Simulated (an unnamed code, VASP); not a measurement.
**One calculation of Cs, two programs**

INCAR

```
PREC = Accurate ; ENCUT = 520
EDIFF = 1E-6 ; ISMEAR = -1
SIGMA = 0.05 ; LREAL = F
LASPH = T ; NELM = 100
ALGO = Normal ; ISIF = 2
LWAVE = F ; LCHARG = T
GGA = PE ; LELF = T
LVHAR = T ; NBANDS = 16
```

KPOINTS

```
regular mesh
0
Gamma
  6 6 3
```

The input POSCAR:

```
Cs
1.0
    5.4526760872      0.0000000000      0.0000000000
   -2.7263380436      4.7221560102      0.0000000000
    0.0000000000      0.0000000000      9.0694773771
Cs
2
Direct
    0.6666666667      0.3333333333      0.7500000000
    0.3333333333      0.6666666667      0.2500000000
```

File input.yaml:

```yaml
crystal:
  lattice:
    - [5.4526760872, 0.0, 0.0]
    - [-2.7263380436, 4.7221560102, 0.0]
    - [0.0, 0.0, 9.0694773771]
  atoms:
    - { symbol: Cs, position: [0.6666666667, 0.3333333333, 0.75] }
    - { symbol: Cs, position: [0.3333333333, 0.6666666667, 0.25] }
hamiltonian:
  xc: pbe
  pseudopotentials: { kind: paw }
kpoints:
  mp_grid: { grid: [6, 6, 3] }
scf:
  occupations: { method: fermi_dirac, width: 0.05 }
output:
  forces: true
  stress: true
  eigenvalues: true
```

Alike in both runs: task single point; functional PBE; k mesh 6 × 6 × 3; occupations fermi-dirac, width 0.05 eV; no spin polarisation.

|  | VASP | unnamed code |
| --- | --- | --- |
| version | VASP 6.6.1 | unnamed code |
| potentials or method | VASP PAW PBE potentials, release 64 (Cs_sv) | unnamed-code PAW |
| plane-wave cutoff (eV) | 520 | 420 |
| valence electrons in the cell | 18 | 18 |

```csv
,VASP,unnamed code,unnamed code less VASP
gap on the k mesh at the Fermi level (eV),none,none,-
pressure (GPa),0.0,0.0,+0.01
"traceless stress, the component that is largest in VASP (GPa)",-0.06,-0.06,+0.001
```

A gap of «none» marks a metal or a gap that the smearing closes. With one functional, cell and mesh, what is left measures potentials, basis and numerics.

Neither program's run includes spin-orbit coupling.

Run times:

- unnamed code: 2.5 s of wall time on 2 threads of an Intel Xeon at 2.7 GHz, started by `dft run input.yaml --threads 2 --pin off --max-ram 5120MiB --backend cpu --events-out ev --progress --plain --runs-dir out`.

Each time is that of a single run on a host shared with other jobs, which can slow it. A time includes anything else that the run computed. The unnamed code was a development build.
